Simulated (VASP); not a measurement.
# Sb (P6_3/mmc) in VASP: further runs

The runs below take Sb through single point, with revPBE.

All numbers are computed with VASP 6.6.1; they aren't measurements. Logs are shortened: lines on timing, memory, paths and dates and some standing lists are left out, and cuts for length are marked.

### 1 The cell of the first run

Symmetry: P6_3/mmc, No. 194, hexagonal system. Conventional cell: a = 3.315 Å, b = 3.315 Å, c = 11.254 Å, α = 90.00°, β = 90.00°, γ = 120.00°. Sb (site symmetry -3m) has 12 Sb at 3.31 to 3.40 Å within 4.4 Å. Sb (site symmetry -6m2) has 12 Sb at 3.31 to 3.40 Å within 4.4 Å.

This isn't the form of Sb at room conditions, which is rhombohedral.

### 2 Single point, revPBE (26.77 Å³/atom)

File INCAR:

```
  ALGO = Normal
  EDIFF = 1E-7
  ENCUT = 520
  GGA = RE
  ISIF = 2
  ISMEAR = -1
  LASPH = T
  LCHARG = F
  LREAL = F
  LWAVE = F
  NBANDS = 18
  NELM = 80
  PREC = Accurate
  SIGMA = 0.1
```

File KPOINTS:

```
k-points
0
Gamma
  14 14 4
```

File POSCAR:

```
Sb
1.0
    3.3146361344      0.0000000000      0.0000000000
   -1.6573180672      2.8705590967      0.0000000000
    0.0000000000      0.0000000000     11.2535985098
Sb
4
Direct
    0.0000000000      0.0000000000      1.0000000000
    0.0000000000      0.0000000000      0.5000000000
    0.3333333333      0.6666666667      0.2500000000
    0.6666666667      0.3333333333      0.7500000000
```

Potentials or basis: VASP PAW PBE potentials, release 64 (Sb).

Command:

```sh
cat potpaw_PBE.64/Sb/POTCAR > POTCAR
mpirun -np 1 vasp_std > vasp.out
```

OUTCAR:

```text
EDIFF = 1E-7
   ENCUT = 520
   GGA = RE
   ISIF = 2
   ISMEAR = -1
   LASPH = T
   LREAL = F
   NELM = 80
   PREC = Accurate

 ion  position               nearest neighbor table
   1  0.000  0.000  0.000-   3 3.40   4 3.40   4 3.40   3 3.40   4 3.40   3 3.40
   2  0.000  0.000  0.500-   3 3.40   4 3.40   4 3.40   3 3.40   4 3.40   3 3.40
   3  0.333  0.667  0.250-   1 3.40   2 3.40   1 3.40   2 3.40   1 3.40   2 3.40
   4  0.667  0.333  0.750-   1 3.40   2 3.40   1 3.40   2 3.40   1 3.40   2 3.40

  LATTYP: Found a hexagonal cell.
 ALAT       =     3.3146361344
 C/A-ratio  =     3.3951233419

  Lattice vectors:

 A1 = (   3.3146361344,   0.0000000000,   0.0000000000)
 A2 = (  -1.6573180672,   2.8705590967,   0.0000000000)
 A3 = (   0.0000000000,   0.0000000000,  11.2535985098)

Analysis of symmetry for initial positions (statically):
=====================================================================
 Subroutine PRICEL returns:
 Original cell was already a primitive cell.

 Routine SETGRP: Setting up the symmetry group for a
 hexagonal supercell.

 Subroutine GETGRP returns: Found 24 space group operations
 (whereof 12 operations were pure point group operations)
 out of a pool of 24 trial point group operations.

The static configuration has the point symmetry D_3d.
 The point group associated with its full space group is D_6h.

Analysis of symmetry for dynamics (positions and initial velocities):
=====================================================================
 Subroutine PRICEL returns:
 Original cell was already a primitive cell.

 Routine SETGRP: Setting up the symmetry group for a
 hexagonal supercell.

 Subroutine GETGRP returns: Found 24 space group operations
 (whereof 12 operations were pure point group operations)
 out of a pool of 24 trial point group operations.

The dynamic configuration has the point symmetry D_3d.
 The point group associated with its full space group is D_6h.

 Subroutine INISYM returns: Found 24 space group operations
 (whereof 12 operations are pure point group operations),
 and found     1 'primitive' translations

----------------------------------------------------------------------------------------

                                     Primitive cell

  volume of cell :     107.0764

  direct lattice vectors                    reciprocal lattice vectors
     3.314636134  0.000000000  0.000000000     0.301692240  0.174182096  0.000000000
    -1.657318067  2.870559097  0.000000000     0.000000000  0.348364192  0.000000000
     0.000000000  0.000000000 11.253598510     0.000000000  0.000000000  0.088860465

  length of vectors
     3.314636134  3.314636134 11.253598510     0.348364192  0.348364192  0.088860465

  position of ions in fractional coordinates (direct lattice)
     0.000000000  0.000000000  0.000000000
     0.000000000  0.000000000  0.500000000
     0.333333333  0.666666667  0.250000000
     0.666666667  0.333333333  0.750000000

  ion indices of the primitive-cell ions
   primitive index   ion index
                 1           1
                 2           2
                 3           3
                 4           4

----------------------------------------------------------------------------------------

 KPOINTS: k-points

Automatic generation of k-mesh.
 Grid dimensions read from file:
 generate k-points for:   14   14    4

 Generating k-lattice:

  Cartesian coordinates                     Fractional coordinates (reciprocal lattice)
     0.021549446  0.012441578  0.000000000     0.071428571  0.000000000  0.000000000
     0.000000000  0.024883157  0.000000000     0.000000000  0.071428571  0.000000000
     0.000000000  0.000000000  0.022215116     0.000000000  0.000000000  0.250000000

  Length of vectors
     0.024883157  0.024883157  0.022215116

  Shift w.r.t. Gamma in fractional coordinates (k-lattice)
     0.000000000  0.000000000  0.000000000

 Subroutine IBZKPT returns following result:
 ===========================================

 Found     72 irreducible k-points:

 Following reciprocal coordinates:
            Coordinates               Weight
  0.000000  0.000000  0.000000      1.000000
  0.071429  0.000000  0.000000      6.000000
  0.142857  0.000000  0.000000      6.000000
  0.214286 -0.000000  0.000000      6.000000
  0.285714  0.000000  0.000000      6.000000
  0.357143  0.000000  0.000000      6.000000
[... 16 lines left out ...]
  0.285714  0.285714  0.000000      6.000000
  0.357143  0.285714  0.000000      6.000000
 [... further k-points ...]
   k-points           NKPTS =     72   k-points in BZ     NKDIM =     72   number of bands    NBANDS=     18
   number of dos      NEDOS =    301   number of ions     NIONS =      4
   total plane-waves  NPLWV =  65856
   dimension x,y,z NGX =    28 NGY =   28 NGZ =   84
   dimension x,y,z NGXF=    56 NGYF=   56 NGZF=  168
   ions per type =               4
   NGX,Y,Z   is equivalent  to a cutoff of  14.04, 14.04, 12.41 a.u.
   NGXF,Y,Z  is equivalent  to a cutoff of  28.09, 28.09, 24.82 a.u.
 SYSTEM =  unknown system
   PREC   = accura    normal or accurate (medium, high low for compatibility)
   ISTART =      0    job   : 0-new  1-cont  2-samecut
   ICHARG =      2    charge: 1-file 2-atom 10-const
   ISPIN  =      1    spin polarized calculation?
   LNONCOLLINEAR =      F non collinear calculations
   LSORBIT =      F    spin-orbit coupling
   LASPH  =      T    aspherical Exc in radial PAW
   ENCUT  =  520.0 eV  38.22 Ry    6.18 a.u.   6.16  6.16 20.92*2*pi/ulx,y,z
   NELM   =     80;   NELMIN=  2; NELMDL= -5     # of ELM steps
   EDIFF  = 0.1E-06   stopping-criterion for ELM
   LREAL  =      F    real-space projection
   EDIFFG = 0.1E-05   stopping-criterion for IOM
   NSW    =      0    number of steps for IOM
   IBRION =     -1    ionic relax: 0-MD 1-quasi-New 2-CG
   NFREE  =      0    steps in history (QN), initial steepest desc. (CG)
   ISIF   =      2    stress and relaxation
   ISYM   =      2    0-nonsym 1-usesym 2-fastsym
   POTIM  = 0.5000    time-step for ionic-motion
   TEBEG  =    0.0;   TEEND  =   0.0 temperature during run
   PSTRESS=    0.0 pullay stress
   NELECT =      20.0000    total number of electrons
   NUPDOWN=      -1.0000    fix difference up-down
   EMIN   =  10.00;   EMAX   =-10.00  energy-range for DOS
   EFERMI =   0.00;   METHOD = LEGACY
   ISMEAR =    -1;   SIGMA  =   0.10  broadening in eV -4-tet -1-fermi 0-gaus
   EFERMI_NEDOS =   21; number of points for ismear=-14 and -15
   IALGO  =     38    algorithm
   IMIX   =      4    mixing-type and parameters
     AMIX     =   0.40;   BMIX     =  1.00
     AMIX_MAG =   1.60;   BMIX_MAG =  1.00
  volume/ion in A,a.u.               =      26.77       180.65
  Fermi-wavevector in a.u.,A,eV,Ry     =   0.935808  1.768421 11.915128  0.875737
  Thomas-Fermi vector in A             =   2.062754
   LORBIT       =      0    0 simple, 1 ext, 2 COOP (PROOUT), +10 PAW based schemes
   GGA     = RE    functional components
   LHFCALC =     F    Hartree Fock is set to
   AEXX    =    0.0000 exact exchange contribution
   IVDW    =     0    specifies the selected vdW correction
   LEPSILON=     F    determine dielectric tensor
   LRPA    =     F    only Hartree local field effects (RPA)
 non-spin polarized calculation
  energy-cutoff  :      520.00
  volume of cell :      107.08
 maximum number of plane-waves:      2904
 NGX is ok and might be reduce to    28

 number of electron      20.0000000 magnetization

 Free energy of the ion-electron system (eV)
  ---------------------------------------------------
  ext. energy  EPLUGINS =         0.00000000
  ---------------------------------------------------
  free energy    TOTEN  =       -14.11438039 eV

  energy without entropy =      -14.03636344  energy(sigma->0) =      -14.07537191

 E-fermi :   8.7208     XC(G=0): -10.2291

 val. band max:        8.7082760216   @ k =   0.4286   0.0714   0.0000
 cond. band min:       8.7394371694   @ k =   0.1429   0.1429   0.5000
 fundamental gap:      0.0311611478
 Fermi energy:         8.7208489749

 k-point     1 :       0.0000    0.0000    0.0000
  band No.  band energies     occupation
      1      -4.2934      2.00000
      2      -3.1553      2.00000
      3      -3.1385      2.00000
      4      -0.8623      2.00000
      5       2.7649      2.00000
      6       7.4283      2.00000
[... 10 lines left out ...]
     17      17.0157      0.00000
     18      17.2944      0.00000

 k-point     2 :       0.0714    0.0000    0.0000
  band No.  band energies     occupation
      1      -4.2001      2.00000
      2      -3.0632      2.00000
      3      -3.0464      2.00000
      4      -0.7774      2.00000
      5       2.8617      2.00000
      6       7.4999      1.99999
[... 10 lines left out ...]
     17      16.9044      0.00000
     18      17.3202      0.00000

 k-point     3 :       0.1429    0.0000    0.0000
  band No.  band energies     occupation
      1      -3.9208      2.00000
      2      -2.7878      2.00000
      3      -2.7711      2.00000
      4      -0.5256      2.00000
      5       3.1501      2.00000
      6       7.6891      1.99993
[... 10 lines left out ...]
     17      15.8046      0.00000
     18      16.3908      0.00000

 k-point     4 :       0.2143   -0.0000    0.0000
  band No.  band energies     occupation
      1      -3.4581      2.00000
      2      -2.3334      2.00000
      3      -2.3172      2.00000
      4      -0.1191      2.00000
      5       3.6233      2.00000
      6       7.6903      1.99993
[... 375 lines left out ...]
      4       1.1899      2.00000
      5       3.7806      2.00000
      6       4.0522      2.00000
[... 10 lines left out ...]
     17      14.0763      0.00000
     18      14.8150      0.00000

 k-point    23 :       0.2857    0.2857    0.0000
  band No.  band energies     occupation
      1      -0.1744      2.00000
      2       0.5703      2.00000
      3       0.6051      2.00000
      4       1.2768      2.00000
      5       4.2842      2.00000
      6       4.5595      2.00000
[... 10 lines left out ...]
     17      13.8727      0.00000
     18      15.2572      0.00000

 k-point    24 :       0.3571    0.2857    0.0000
  band No.  band energies     occupation
      1       0.4577      2.00000
      2       0.7282      2.00000
      3       0.9004      2.00000
      4       1.0367      2.00000
      5       4.1686      2.00000
      6       4.4264      2.00000
[... 10 lines left out ...]
     17      14.3516      0.00000
     18      14.6434      0.00000

 [... further k-points ...]

------------------------ aborting loop because EDIFF is reached ----------------------------------------

  FORCE on cell =-STRESS in cart. coord.  units (eV):
  Direction    XX          YY          ZZ          XY          YZ          ZX
  --------------------------------------------------------------------------------------
  -------------------------------------------------------------------------------------
  Total        1.6810445      1.6810445      1.3406510      0.0000000      0.0000000     -0.0000000
  in kB       25.1533603     25.1533603     20.0600750      0.0000000      0.0000000     -0.0000000
  external PRESSURE =      23.4555985 kB  Pullay stress =       0.0000000 kB

 VOLUME and BASIS-vectors are now :
 -----------------------------------------------------------------------------
  energy-cutoff  :      520.00
  volume of cell :      107.08
      direct lattice vectors                 reciprocal lattice vectors
     3.314636134  0.000000000  0.000000000     0.301692240  0.174182096  0.000000000
    -1.657318067  2.870559097  0.000000000     0.000000000  0.348364192  0.000000000
     0.000000000  0.000000000 11.253598510     0.000000000  0.000000000  0.088860465

 POSITION                                       TOTAL-FORCE (eV/Angst)
 -----------------------------------------------------------------------------------
      0.00000      0.00000      0.00000        -0.000000     -0.000000      0.000000
      0.00000      0.00000      5.62680        -0.000000     -0.000000      0.000000
     -0.00000      1.91371      2.81340         0.000000      0.000000     -0.000000
      1.65732      0.95685      8.44020        -0.000000     -0.000000     -0.000000
 -----------------------------------------------------------------------------------
    total drift:                                0.000000     -0.000000      0.000000

  FREE ENERGIE OF THE ION-ELECTRON SYSTEM (eV)
  ---------------------------------------------------
  free  energy   TOTEN  =       -14.1143803858 eV

  energy  without entropy=      -14.0363634433  energy(sigma->0) =      -14.07537191
```

It took 67 s on 1 thread of AMD EPYC 9R45 (Zen 5), shared host; peak memory 0.26 GiB.

Results:

| Property | Result |
| --- | --- |
| Free energy | -14.1144 eV |
| Pressure | 2.3 GPa |
| Band gap on the k mesh | zero (bands 10 and 11 overlap by 7.05 eV) |

Caveat: the PAW data sets were made with another functional, which shifts forces and pressure a little; spin-orbit coupling is left out, which moves the levels of the heavy elements.

### 3 Single point, revPBE

This run uses another cell than the first one, of 27.88 Å³/atom.

File INCAR:

```
SYSTEM = Sb
PREC = Accurate ; ENCUT = 520
EDIFF = 1E-7 ; ISMEAR = -1
SIGMA = 0.1 ; LREAL = .False.
LASPH = .True. ; NELM = 80
ALGO = Normal ; ISIF = 2
LWAVE = .False. ; LCHARG = .True.
GGA = RE ; LELF = .True.
LVHAR = .True. ; NBANDS = 18
```

File KPOINTS:

```
regular mesh
0
Gamma
  14 14 4
  0 0 0
```

File POSCAR:

```
Sb
1.0
    3.3600477519      0.0000000000      0.0000000000
   -1.6800238759      2.9098867111      0.0000000000
    0.0000000000      0.0000000000     11.4077765522
Sb
4
Direct
    0.0000000000      0.0000000000      1.0000000000
    0.0000000000      0.0000000000      0.5000000000
    0.3333333333      0.6666666667      0.2500000000
    0.6666666667      0.3333333333      0.7500000000
```

Potentials or basis: VASP PAW PBE potentials, release 64 (Sb).

Command:

```sh
cat potpaw_PBE.64/Sb/POTCAR > POTCAR
mpirun -np 1 vasp_std > vasp.out
```

It took 79 s on 1 thread of AMD EPYC 9R45 (Zen 5), shared host; peak memory 0.28 GiB.

It converged, with:

```yaml
Free_energy: -14.1434 eV
Pressure: -0.2 GPa
Band_gap_on_the_k_mesh: zero (bands 10 and 11 overlap by 6.69 eV)
```

Stress tensor (GPa, compression positive):
```
-0.07  0.00  0.00
 0.00 -0.07  0.00
 0.00  0.00 -0.34
```

Levels at points of the mesh, in eV from the Fermi level:
```tsv
k point	band 6	band 7	band 8	band 9	band 10	band 11	band 12	band 13	band 14	band 15
(0.00, 0.00, 0.00)	-1.26	-1.26	3.83	3.83	4.45	4.45	4.49	4.49	4.53	5.26
(0.50, 0.00, 0.00)	-5.21	-3.98	-3.58	-1.71	-0.94	0.63	1.46	1.70	1.72	2.31
(0.00, 0.00, 0.50)	-4.21	2.19	2.19	4.01	4.01	4.01	4.01	5.01	5.01	5.01
(0.50, 0.00, 0.50)	-4.99	-4.37	-4.37	-0.53	-0.53	0.92	0.92	0.95	0.95	2.80
```

Caveat: the PAW data sets were made with another functional, which shifts forces and pressure a little; spin-orbit coupling is left out, which moves the levels of the heavy elements.

### 4 Single point, revPBE (29.00 Å³/atom)

This run uses another cell than the first one, of 29.00 Å³/atom.

File INCAR:

```
SYSTEM = Sb
PREC = Accurate
ENCUT = 520
EDIFF = 1E-7
ISMEAR = -1
SIGMA = 0.1
LREAL = .False.
LASPH = .True.
NELM = 80
ALGO = Normal
ISIF = 2
LWAVE = .False.
LCHARG = .True.
GGA = RE
LELF = .True.
LVHAR = .True.
NBANDS = 18
```

File KPOINTS:

```
Automatic mesh
0
Gamma
  14 14 4
  0 0 0
```

File POSCAR:

```
Sb
1.0
    3.4042639771      0.0000000000      0.0000000000
   -1.7021319886      2.9481790854      0.0000000000
    0.0000000000      0.0000000000     11.5578960906
Sb
4
Direct
    0.0000000000      0.0000000000      1.0000000000
    0.0000000000      0.0000000000      0.5000000000
    0.3333333333      0.6666666667      0.2500000000
    0.6666666667      0.3333333333      0.7500000000
```

Command:

```sh
cat potpaw_PBE.64/Sb/POTCAR > POTCAR
mpirun -np 1 vasp_std > vasp.out
```

Run time: 1.7 min. Hardware: 1 thread of AMD EPYC 9R45 (Zen 5), shared host; peak memory 0.27 GiB.

It converged, with:

* Free energy: -14.1101 eV
* Pressure: -2.2 GPa
* Band gap on the k mesh: zero (bands 10 and 11 overlap by 6.36 eV)

Levels at points of the mesh, in eV from the Fermi level:
```
           k point  band 7  band 8  band 9  band 10  band 11  band 12  band 13  band 14
(0.00, 0.00, 0.00)   -1.23    3.64    3.64     4.23     4.23     4.26     4.26     4.30
(0.50, 0.00, 0.00)   -3.86   -3.46   -1.61    -0.87     0.62     1.38     1.64     1.66
(0.00, 0.00, 0.50)    2.08    2.08    3.81     3.81     3.81     3.81     4.75     4.75
(0.50, 0.00, 0.50)   -4.19   -4.19   -0.50    -0.50     0.89     0.89     0.93     0.93
```

Caveat: the PAW data sets were made with another functional, which shifts forces and pressure a little; spin-orbit coupling is left out, which moves the levels of the heavy elements.

### 5 Overview

```csv
cell,gap on the mesh (eV),pressure (GPa)
"a = 3.315, b = 3.315, c = 11.254 Å, angles 90.0, 90.0, 120.0°, 4 atoms",none,2.3
"a = 3.360, b = 3.360, c = 11.408 Å, angles 90.0, 90.0, 120.0°, 4 atoms",none,-0.2
"a = 3.404, b = 3.404, c = 11.558 Å, angles 90.0, 90.0, 120.0°, 4 atoms",none,-2.2
```

Alike in all rows: task single point; level revPBE; potentials or basis VASP PAW PBE potentials, release 64 (Sb); no spin polarisation; k mesh 14 × 14 × 4; cutoff (eV) 520; smearing fermi-dirac 0.1 eV.

Caveats: the PAW data sets were made with another functional, which shifts forces and pressure a little; spin-orbit coupling is left out, which moves the levels of the heavy elements.

Total energies depend on the potentials used, so only differences within one code and one set of settings carry meaning.

The gap in the log of VASP goes by the Fermi energy; the results here count the filled bands.